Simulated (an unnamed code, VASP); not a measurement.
Two plane-wave programs on MnO

The input POSCAR:

```
MnO
1.0
    2.9694859100      0.0000000000      0.0000000000
   -1.4847429600      2.5716502300      0.0000000000
    0.0000000000      0.0000000000      2.8980711300
Mn O
1 1
Direct
    0.0000000000      0.0000000000      0.0000000000
    0.6666666667      0.3333333333      0.5000000000
```

INCAR.step1

```
PREC = Accurate
ENCUT = 770
ISMEAR = 0
SIGMA = 0.05
LREAL = False
LASPH = True
NELM = 200
ISPIN = 2
MAGMOM = 5 0
LMAXMIX = 4
LDAU = True
LDAUTYPE = 2
LDAUL = 2 -1
LDAUU = 4 0
LDAUJ = 0 0
NBANDS = 22
GGA = PE
ALGO = Normal
EDIFF = 1E-5
LWAVE = True
LCHARG = False
GGA_COMPAT = False
```

The input INCAR.step2:

```
PREC = Accurate
ENCUT = 770
EDIFF = 1E-6
ISMEAR = 0
SIGMA = 0.05
LREAL = False
LASPH = True
NELM = 200
ALGO = Normal
ISIF = 2
LWAVE = False
LCHARG = True
ISPIN = 2
MAGMOM = 5 0
LORBIT = 11
LMAXMIX = 4
LDAU = True
LDAUTYPE = 2
LDAUL = 2 -1
LDAUU = 4 0
LDAUJ = 0 0
LDAUPRINT = 1
METAGGA = R2SCAN
LMIXTAU = True
LELF = True
LVHAR = True
NBANDS = 22
ISTART = 1
GGA_COMPAT = False
```

KPOINTS

```
regular mesh
0
Gamma
  7 7 7
```

Input for the unnamed code:

```yaml
crystal:
  lattice:
    - [2.96948591, 0.0, 0.0]
    - [-1.48474296, 2.57165023, 0.0]
    - [0.0, 0.0, 2.89807113]
  atoms:
    - { symbol: Mn, position: [0.0, 0.0, 0.0], spin: 5.0 }
    - { symbol: O, position: [0.6666666667, 0.3333333333, 0.5] }
basis:
  ecutwfc: 500
  ecutrho_ratio: 4
kpoints:
  mp_grid: { grid: [7, 7, 7] }
hamiltonian:
  xc: r2scan
  hubbard: { sites: [{ site: 0, l: d, u_eff: 4.0 }] }
scf:
  occupations: { method: gaussian, width: 0.05 }
  lower_state_search: "off"
  max_iter: 150
output:
  forces: true
  stress: true
  eigenvalues: true
  populations: true
  hubbard: { sites: [{ site: 0, l: d }] }
magnetization:
  spin_polarized: true
```

Alike in both runs: task single point; functional r2SCAN; k mesh 7 × 7 × 7; occupations gaussian, width 0.05 eV; collinear spin; Hubbard terms Mn d U = 4.0 eV.

|  | VASP | unnamed code |
| --- | --- | --- |
| version | VASP 6.6.1 | unnamed code |
| potentials or method | VASP PAW PBE potentials, release 64 (Mn_sv, O) | scalar-relativistic, plane waves, PAW |
| plane-wave cutoff (eV) | 770 | 500 |
| valence electrons in the cell | 21 | 21 |

The unnamed code gave:

| Item | Value |
| --- | --- |
| gap on the k mesh at the Fermi level (eV) | 0.67 |
| least direct gap on the mesh (eV) | 1.30 |
| pressure (GPa) | 3.7 |
| traceless stress, the component that is largest in VASP (GPa) | -14.52 |
| net moment per atom (μB) | 2.50 |
| size of the moment on the site where the two differ most (μB) | 4.33 |

Which values does VASP return?

gap on the k mesh at the Fermi level (eV): 0.76; least direct gap on the mesh (eV): 1.39; pressure (GPa): 1.0; traceless stress, the component that is largest in VASP (GPa): -14.94; net moment per atom (μB): 2.50; size of the moment on the site where the two differ most (μB): 4.54.

VASP's potentials were made for PBE, not for r2SCAN. Site moments also hang on the region over which each program counts them. The programs project onto different local orbitals, so the same U acts differently, and such runs can settle in different states. The unnamed code's warnings: stability check not made.

Cost of the runs:

|  | unnamed code | VASP |
| --- | --- | --- |
| wall time | 10 s | not given |
| run on | 2 threads | 1 core |
| processor | Arm Neoverse N1 | Intel Xeon Platinum 8488C (Sapphire Rapids) |
| launch command | `dft run input.yaml --threads 2 --pin off --max-ram 3072MiB --backend cpu --events-out ev --progress --plain --runs-dir out` | `mpirun -np 1 vasp_std > vasp.out` |

Each time is that of a single run on a shared host, so it is rough. A time includes anything else that the run computed. The unnamed code was a development build.
